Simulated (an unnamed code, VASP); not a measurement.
**Two plane-wave programs on Al4Te**

```xyz
5
Lattice="-2.8550 2.8550 2.8550 2.8550 -2.8550 2.8550 2.8550 2.8550 -2.8550" Properties=species:S:1:pos:R:3 pbc="T T T"
Al    1.4275    1.4275    1.4275
Al   -1.4275    1.4275    1.4275
Al    1.4275    1.4275   -1.4275
Al    1.4275   -1.4275    1.4275
Te    0.0000    0.0000    0.0000
```

Change from the starting cell: species swapped into the Hg4Pt type (Im-3m, No. 229).

Alike in both runs: task relaxation of cell and atoms; functional PBE; k mesh 4 × 4 × 4; occupations gaussian, width 0.1 eV; no spin polarisation.

|  | VASP | unnamed code |
| --- | --- | --- |
| version | VASP 6.6.1 | unnamed code |
| potentials or method | VASP PAW PBE potentials, release 64 (Al, Te), cutoff 600 eV | scalar-relativistic, plane waves, PAW |
| valence electrons in the cell | 18 | 28 |

The unnamed code gave:

- gap on the k mesh at the Fermi level, each at its own relaxed structure (eV): none
- relaxed volume (Å³/atom): 25.60
- relaxed length of the cell vector where the two differ most in proportion (Å): 5.499

Estimate VASP's values.

gap on the k mesh at the Fermi level, each at its own relaxed structure (eV): none; relaxed volume (Å³/atom): 25.87; relaxed length of the cell vector where the two differ most in proportion (Å): 5.518.

A gap of «none» marks a metal or a gap that the smearing closes. VASP's potentials hold 18 valence electrons a cell and the unnamed code's 28, so a difference there can come from the potentials and not from the codes.

The k mesh is coarse, so the values compare programs but aren't converged. Neither program's run includes spin-orbit coupling. Noted on VASP's run: the volume moved by over 15 %.

How long it took:

|  | VASP | unnamed code |
| --- | --- | --- |
| wall time | not given | 8.3 s |
| run on | 1 core | 1 thread |
| processor | Intel Xeon Platinum 8488C (Sapphire Rapids) | Arm Neoverse V1 |
| launch command | `mpirun -np 1 vasp_std > vasp.out` | `dft run input.yaml --threads 1 --pin off --max-ram 2560MiB --backend cpu --events-out ev --progress --plain --runs-dir out` |

Each run was timed once on a host shared with other jobs, which can slow it. The unnamed code's time covers its whole relaxation, of 6 steps. The unnamed code was a development build. These times show the scale of the cost.
